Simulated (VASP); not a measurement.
# TiTe (Fm-3m) in VASP: notebook

Runs on TiTe. Level: PBE+U. Tasks: single point.

All numbers are computed with VASP 6.6.1; they aren't measurements. Logs are shortened: lines on timing, memory, paths and dates and some standing lists are left out, and cuts for length are marked.

**1. The cell of the first run**

The structure is cubic, space group Fm-3m (No. 225). The conventional cell has a = 6.100 Å, b = 6.100 Å, c = 6.100 Å, α = 90.00°, β = 90.00°, γ = 90.00°. Within 4.0 Å of Ti (site symmetry m-3m) lie 6 Te at 3.05 Å. Within 4.0 Å of Te (site symmetry m-3m) lie 6 Ti at 3.05 Å.

**2. Single point, PBE+U, collinear spin, ferromagnetic start**

File INCAR:

```
SYSTEM = TiTe
PREC     = Accurate       ! precision mode
ENCUT    = 520            ! plane-wave cutoff, eV
EDIFF    = 1E-7           ! SCF threshold, eV
ISMEAR   = 0              ! smearing method
SIGMA    = 0.05           ! smearing width, eV
LREAL    = .False.        ! projectors in reciprocal space
LASPH    = .True.         ! aspherical terms in the spheres
NELM     = 150            ! most SCF steps
ALGO     = Normal         ! electronic algorithm
ISIF     = 2              ! what is computed and relaxed
LWAVE    = .False.        ! write WAVECAR
LCHARG   = .True.         ! write CHGCAR
ISPIN    = 2              ! spin polarisation
MAGMOM   = 2 0            ! initial moments
LORBIT   = 11             ! projections on sites
LMAXMIX  = 4              ! l up to which the mixer works
LDAU     = .True.         ! DFT+U
LDAUTYPE = 1            
LDAUL    = 2 -1           ! shell
LDAUU    = 8 0            ! U, eV
LDAUJ    = 0.5 0        
LDAUPRINT= 1            
GGA      = PE             ! functional
LELF     = .True.         ! ELF
LVHAR    = .True.       
NBANDS   = 20             ! bands
```

File KPOINTS:

```
regular mesh
0
Gamma
  5 5 5
  0 0 0
```

File POSCAR:

```
TiTe
1.0
    0.0000000000      3.0500668100      3.0500668100
    3.0500668100      0.0000000000      3.0500668100
    3.0500668100      3.0500668100      0.0000000000
Ti Te
1 1
Direct
    0.5000000000      0.5000000000      0.5000000000
    0.0000000000      0.0000000000      0.0000000000
```

Potentials or basis: VASP PAW PBE potentials, release 64 (Ti_sv, Te).

Run with:

```
cat potpaw_PBE.64/Ti_sv/POTCAR potpaw_PBE.64/Te/POTCAR > POTCAR
mpirun -np 1 vasp_std > vasp.out
```

OUTCAR:

```text
SYSTEM = TiTe
   PREC = Accurate
   ENCUT = 520
   EDIFF = 1E-7
   ISMEAR = 0
   LREAL = .False.
   LASPH = .True.
   NELM = 150
   ISIF = 2
   ISPIN = 2
   LORBIT = 11
   GGA = PE

 ion  position               nearest neighbor table
   1  0.500  0.500  0.500-   2 3.05   2 3.05   2 3.05   2 3.05   2 3.05   2 3.05
   2  0.000  0.000  0.000-   1 3.05   1 3.05   1 3.05   1 3.05   1 3.05   1 3.05

  LATTYP: Found a face centered cubic cell.
 ALAT       =     6.1001336200

  Lattice vectors:

 A1 = (   0.0000000000,   3.0500668100,   3.0500668100)
 A2 = (   3.0500668100,   0.0000000000,   3.0500668100)
 A3 = (   3.0500668100,   3.0500668100,   0.0000000000)

Analysis of symmetry for initial positions (statically):
=====================================================================
 Subroutine PRICEL returns:
 Original cell was already a primitive cell.

 Routine SETGRP: Setting up the symmetry group for a
 face centered cubic supercell.

 Subroutine GETGRP returns: Found 48 space group operations
 (whereof 48 operations were pure point group operations)
 out of a pool of 48 trial point group operations.

The static configuration has the point symmetry O_h .

Analysis of symmetry for dynamics (positions and initial velocities):
=====================================================================
 Subroutine PRICEL returns:
 Original cell was already a primitive cell.

 Routine SETGRP: Setting up the symmetry group for a
 face centered cubic supercell.

 Subroutine GETGRP returns: Found 48 space group operations
 (whereof 48 operations were pure point group operations)
 out of a pool of 48 trial point group operations.

The dynamic configuration has the point symmetry O_h .

Analysis of structural, dynamic, and magnetic symmetry:
=====================================================================
 Subroutine PRICEL returns:
 Original cell was already a primitive cell.

 Routine SETGRP: Setting up the symmetry group for a
 face centered cubic supercell.

 Subroutine GETGRP returns: Found 48 space group operations
 (whereof 48 operations were pure point group operations)
 out of a pool of 48 trial point group operations.

The overall configuration has the point symmetry O_h .

 Subroutine INISYM returns: Found 48 space group operations
 (whereof 48 operations are pure point group operations),
 and found     1 'primitive' translations

----------------------------------------------------------------------------------------

                                     Primitive cell

  volume of cell :      56.7490

  direct lattice vectors                    reciprocal lattice vectors
     0.000000000  3.050066810  3.050066810    -0.163930835  0.163930835  0.163930835
     3.050066810  0.000000000  3.050066810     0.163930835 -0.163930835  0.163930835
     3.050066810  3.050066810  0.000000000     0.163930835  0.163930835 -0.163930835

  length of vectors
     4.313445849  4.313445849  4.313445849     0.283936536  0.283936536  0.283936536

  position of ions in fractional coordinates (direct lattice)
     0.500000000  0.500000000  0.500000000
     0.000000000  0.000000000  0.000000000

  ion indices of the primitive-cell ions
   primitive index   ion index
                 1           1
                 2           2

----------------------------------------------------------------------------------------

 KPOINTS: regular mesh

Automatic generation of k-mesh.
 Grid dimensions read from file:
 generate k-points for:    5    5    5

 Generating k-lattice:

[... 54 lines left out ...]
   POTIM  = 0.5000    time-step for ionic-motion
   TEBEG  =    0.0;   TEEND  =   0.0 temperature during run
   PSTRESS=    0.0 pullay stress
   NELECT =      18.0000    total number of electrons
   NUPDOWN=      -1.0000    fix difference up-down
   EMIN   =  10.00;   EMAX   =-10.00  energy-range for DOS
   EFERMI =   0.00;   METHOD = LEGACY
   ISMEAR =     0;   SIGMA  =   0.05  broadening in eV -4-tet -1-fermi 0-gaus
   EFERMI_NEDOS =   21; number of points for ismear=-14 and -15
   IALGO  =     38    algorithm
   IMIX   =      4    mixing-type and parameters
     AMIX     =   0.40;   BMIX     =  1.00
     AMIX_MAG =   1.60;   BMIX_MAG =  1.00
  volume/ion in A,a.u.               =      28.37       191.48
  Fermi-wavevector in a.u.,A,eV,Ry     =   1.116468  2.109819 16.959676  1.246501
  Thomas-Fermi vector in A             =   2.253082
   LORBIT       =     11    0 simple, 1 ext, 2 COOP (PROOUT), +10 PAW based schemes
 LDA+U is selected, type is set to LDAUTYPE =  1
   angular momentum for each species LDAUL =     2   -1
   U (eV)           for each species LDAUU =   8.0  0.0
   J (eV)           for each species LDAUJ =   0.5  0.0
   GGA     = PE    functional components
   LHFCALC =     F    Hartree Fock is set to
   AEXX    =    0.0000 exact exchange contribution
   IVDW    =     0    specifies the selected vdW correction
   LEPSILON=     F    determine dielectric tensor
   LRPA    =     F    only Hartree local field effects (RPA)
 spin polarized calculation
 Gauss-broadening in eV      SIGMA  =   0.05
  energy-cutoff  :      520.00
  volume of cell :       56.75
 maximum number of plane-waves:      1538
   NGX = 17   NGY = 17   NGZ = 17

atom =   1  type =  1  l = 2

 onsite density matrix

spin component  1

  0.5681 -0.0000 -0.0000  0.0000 -0.0000
 -0.0000  0.5681  0.0000  0.0000 -0.0000
 -0.0000  0.0000  0.0476  0.0000  0.0000
  0.0000  0.0000  0.0000  0.5681 -0.0000
 -0.0000 -0.0000  0.0000 -0.0000  0.0476

spin component  2

  0.0060 -0.0000 -0.0000 -0.0000 -0.0000
 -0.0000  0.0060  0.0000 -0.0000 -0.0000
 -0.0000  0.0000  0.0416 -0.0000 -0.0000
 -0.0000 -0.0000 -0.0000  0.0060  0.0000
 -0.0000 -0.0000 -0.0000  0.0000  0.0416

 occupancies and eigenvectors

  o =  0.0060  v =  0.0000  0.0000  0.0000  0.0000  0.0000  0.9998  0.0161  0.0000  0.0152  0.0000      0.0000  0.0000  0.0000  0.0000  0.0000  0.0000  0.0000  0.0000  0.0000  0.0000
  o =  0.0060  v =  0.0000  0.0000  0.0000  0.0000  0.0000  0.0176 -0.1617  0.0000 -0.9867 -0.0000      0.0000  0.0000  0.0000  0.0000  0.0000  0.0000  0.0000  0.0000  0.0000  0.0000
  o =  0.0060  v =  0.0000  0.0000  0.0000  0.0000  0.0000 -0.0134  0.9867 -0.0000 -0.1619 -0.0000      0.0000  0.0000  0.0000  0.0000  0.0000  0.0000  0.0000  0.0000  0.0000  0.0000
  o =  0.0416  v =  0.0000  0.0000  0.0000  0.0000  0.0000 -0.0000 -0.0000  0.9991  0.0000  0.0420      0.0000  0.0000  0.0000  0.0000  0.0000  0.0000  0.0000  0.0000  0.0000  0.0000
  o =  0.0416  v =  0.0000  0.0000  0.0000  0.0000  0.0000  0.0000  0.0000 -0.0420 -0.0000  0.9991      0.0000  0.0000  0.0000  0.0000  0.0000  0.0000  0.0000  0.0000  0.0000  0.0000
  o =  0.0476  v =  0.0000 -0.0000 -0.9998 -0.0000 -0.0183  0.0000  0.0000  0.0000  0.0000  0.0000      0.0000  0.0000  0.0000  0.0000  0.0000  0.0000  0.0000  0.0000  0.0000  0.0000
  o =  0.0476  v =  0.0000 -0.0000  0.0183 -0.0000 -0.9998  0.0000  0.0000  0.0000  0.0000  0.0000      0.0000  0.0000  0.0000  0.0000  0.0000  0.0000  0.0000  0.0000  0.0000  0.0000
  o =  0.5681  v =  1.0000  0.0000  0.0000  0.0000  0.0000  0.0000  0.0000  0.0000  0.0000  0.0000      0.0000  0.0000  0.0000  0.0000  0.0000  0.0000  0.0000  0.0000  0.0000  0.0000
  o =  0.5681  v =  0.0000  0.5743 -0.0000  0.8187 -0.0000  0.0000  0.0000  0.0000  0.0000  0.0000      0.0000  0.0000  0.0000  0.0000  0.0000  0.0000  0.0000  0.0000  0.0000  0.0000
  o =  0.5681  v =  0.0000  0.8187 -0.0000 -0.5743  0.0000  0.0000  0.0000  0.0000  0.0000  0.0000      0.0000  0.0000  0.0000  0.0000  0.0000  0.0000  0.0000  0.0000  0.0000  0.0000

 number of electron      17.9999995 magnetization       1.9999562

 Free energy of the ion-electron system (eV)
  ---------------------------------------------------
  ext. energy  EPLUGINS =         0.00000000
  ---------------------------------------------------
  free energy    TOTEN  =        -7.51341368 eV

  energy without entropy =       -7.50516038  energy(sigma->0) =       -7.50928703

 E-fermi :   5.7993     XC(G=0):  -9.4712

 val. band max:        5.7809072003   @ k =   0.4000   0.2000   0.0000
 cond. band min:       5.8028597740   @ k =  -0.4000   0.4000   0.0000
 fundamental gap:      0.0219525737
 Fermi energy:         5.7993106460

 spin component 1

 k-point     1 :       0.0000    0.0000    0.0000
  band No.  band energies     occupation
      1     -51.8892      1.00000
      2     -28.1706      1.00000
      3     -28.1706      1.00000
      4     -28.1706      1.00000
      5      -5.6866      1.00000
      6       4.9948      1.00000
[... 206 lines left out ...]
      6       1.9372      1.00000
[... 12 lines left out ...]
     19      16.8410      0.00000
     20      18.9737      0.00000
 Fermi energy:         5.7993106460

 spin component 2

 k-point     1 :       0.0000    0.0000    0.0000
  band No.  band energies     occupation
      1     -50.2195      1.00000
      2     -26.5008      1.00000
      3     -26.5008      1.00000
      4     -26.5008      1.00000
      5      -5.6868      1.00000
      6       5.3209      1.00000
[... 219 lines left out ...]
     19      17.7141      0.00000
     20      19.6526      0.00000

------------------------ aborting loop because EDIFF is reached ----------------------------------------

  FORCE on cell =-STRESS in cart. coord.  units (eV):
  Direction    XX          YY          ZZ          XY          YZ          ZX
  --------------------------------------------------------------------------------------
  -------------------------------------------------------------------------------------
  Total       -0.4961526     -0.4961526     -0.4961526      0.0000000     -0.0000000      0.0000000
  in kB      -14.0077322    -14.0077322    -14.0077322      0.0000000     -0.0000000      0.0000000
  external PRESSURE =     -14.0077322 kB  Pullay stress =       0.0000000 kB

 VOLUME and BASIS-vectors are now :
 -----------------------------------------------------------------------------
  energy-cutoff  :      520.00
  volume of cell :       56.75
      direct lattice vectors                 reciprocal lattice vectors
     0.000000000  3.050066810  3.050066810    -0.163930835  0.163930835  0.163930835
     3.050066810  0.000000000  3.050066810     0.163930835 -0.163930835  0.163930835
     3.050066810  3.050066810  0.000000000     0.163930835  0.163930835 -0.163930835

 POSITION                                       TOTAL-FORCE (eV/Angst)
 -----------------------------------------------------------------------------------
      3.05007      3.05007      3.05007        -0.000000     -0.000000      0.000000
      0.00000      0.00000      0.00000         0.000000      0.000000     -0.000000
 -----------------------------------------------------------------------------------
    total drift:                                0.000000     -0.000000      0.000000

  FREE ENERGIE OF THE ION-ELECTRON SYSTEM (eV)
  ---------------------------------------------------
  free  energy   TOTEN  =        -7.5134136817 eV

  energy  without entropy=       -7.5051603808  energy(sigma->0) =       -7.50928703

 total charge

# of ion       s       p       d       tot
------------------------------------------
    1        2.119   6.023   1.887  10.028
    2        1.339   2.116   0.017   3.472
--------------------------------------------------
tot          3.458   8.139   1.904  13.500

 magnetization (x)

# of ion       s       p       d       tot
------------------------------------------
    1        0.025   0.007   1.688   1.720
    2       -0.004  -0.108   0.009  -0.102
--------------------------------------------------
tot          0.021  -0.101   1.698   1.618
```

Wall time 69 s (1 thread of AMD EPYC 7R13, shared host); peak memory 0.18 GiB.

What came out:

```
Free energy                                           : -7.5134 eV
Pressure                                              : -1.4 GPa
Band gap on the k mesh                                : zero (filled and empty bands overlap)
Net moment                                            : 2.00 μB per cell
Site moments                                          : Ti +1.72; Te -0.10 μB
Valence electrons inside the program's atomic spheres : Ti 10.03; Te 3.47
```

Eigenvalues of the final occupation matrices:
```
    site  spin  trace               eigenvalues
site 1 d     1   1.80  0.05 0.05 0.57 0.57 0.57
site 1 d     2   0.10  0.01 0.01 0.01 0.04 0.04
```

Caveat: spin-orbit coupling is left out, which moves the levels of the heavy elements; the U is typed as a test and isn't derived for this compound. The state reached can hang on the start; a lower one may exist.

**3. Single point, PBE+U, collinear spin, zero start**

File INCAR:

```
ALGO     = Normal         # electronic algorithm
EDIFF    = 1E-6           # SCF threshold, eV
ENCUT    = 520            # plane-wave cutoff, eV
GGA      = PE             # functional
ISIF     = 2              # what is computed and relaxed
ISMEAR   = 0              # smearing method
ISPIN    = 2              # spin polarisation
LASPH    = True           # aspherical terms in the spheres
LCHARG   = False          # write CHGCAR
LDAU     = True           # DFT+U
LDAUJ    = 0.5 0        
LDAUL    = 2 -1           # shell
LDAUPRINT= 1            
LDAUTYPE = 1            
LDAUU    = 8 0            # U, eV
LMAXMIX  = 4              # l up to which the mixer works
LORBIT   = 11             # projections on sites
LREAL    = False          # projectors in reciprocal space
LWAVE    = False          # write WAVECAR
MAGMOM   = 0 0            # initial moments
NBANDS   = 20             # bands
NELM     = 150            # most SCF steps
PREC     = Accurate       # precision mode
SIGMA    = 0.05           # smearing width, eV
```

File KPOINTS:

```
k-points
0
Gamma
  5 5 5
```

POSCAR is that of step 2.

Potentials or basis: VASP PAW PBE potentials, release 64 (Ti_sv, Te).

Run with:

```
cat potpaw_PBE.64/Ti_sv/POTCAR potpaw_PBE.64/Te/POTCAR > POTCAR
mpirun -np 1 vasp_std > vasp.out
```

Run time: 62 s. Hardware: 1 thread of AMD EPYC 7R13, shared host; peak memory 0.18 GiB.

Results (log left out):

* Free energy: -5.8046 eV
* Pressure: -7.9 GPa
* Band gap on the k mesh: zero (filled and empty bands overlap)
* Net moment: 0.00 μB per cell
* Valence electrons inside the program's atomic spheres: Ti 9.82; Te 3.43

Levels at points of the mesh, in eV from the Fermi level:
Spin up:
```
           k point  band 6  band 7  band 8  band 9  band 10  band 11  band 12  band 13
(0.00, 0.00, 0.00)   -1.81   -1.81   -1.81   -0.59    -0.59    -0.59     0.50     0.50
```
Spin down:
| k point | band 7 | band 8 | band 9 | band 10 | band 11 | band 12 |
| --- | --- | --- | --- | --- | --- | --- |
| (0.00, 0.00, 0.00) | -1.81 | -1.81 | -0.59 | -0.59 | -0.59 | 0.50 |

Eigenvalues of the final occupation matrices:
```
    site  spin  trace               eigenvalues
site 1 d     1   0.83  0.07 0.07 0.23 0.23 0.23
site 1 d     2   0.83  0.07 0.07 0.23 0.23 0.23
```

Caveat: spin-orbit coupling is left out, which moves the levels of the heavy elements; the U is typed as a test and isn't derived for this compound.
